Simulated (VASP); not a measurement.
AlRh: single point with r2SCAN

AlRh:

```xyz
2
Lattice="2.9233 0.0000 0.0000 -1.4616 2.5316 0.0000 0.0000 0.0000 3.7802" Properties=species:S:1:pos:R:3 pbc="T T T"
Rh    0.0000    0.0000    0.0000
Al    1.4616    0.8439    1.8901
```

```
Program             : VASP 6.6.1
Task                : single point
Functional          : r2SCAN
Potentials or basis : VASP PAW PBE potentials, release 64 (Rh_pv, Al)
Cutoff              : 550 eV
k mesh              : 12 × 12 × 10
Occupations         : fermi-dirac, width 0.05 eV
Spin                : no spin polarisation
```

```json
{"Pressure": "0.1 GPa", "Band gap on the k mesh": "zero (bands 9 and 10 overlap by 3.10 eV)"}
```

Levels at points of the mesh, in eV from the Fermi level:
```tsv
k point	band 5	band 6	band 7	band 8	band 9	band 10	band 11	band 12	band 13	band 14
(0.00, 0.00, 0.00)	-4.81	-2.63	-2.63	-1.42	-1.42	0.07	6.50	11.83	11.83	13.66
(0.50, 0.00, 0.00)	-4.58	-4.50	-3.89	-2.03	0.02	2.19	6.07	6.67	7.39	11.32
(0.00, 0.00, 0.50)	-6.82	-2.62	-2.58	-2.58	-1.73	-1.73	11.01	12.55	12.55	14.67
(0.50, 0.00, 0.50)	-4.97	-2.78	-2.49	-1.83	-0.24	0.03	3.62	4.86	9.05	10.71
```

It took 3 min on 1 thread of Intel Xeon 8481C (shared host), peak memory 0.19 GiB.

Caveat: the PAW data sets were made with another functional, which shifts forces and pressure a little.
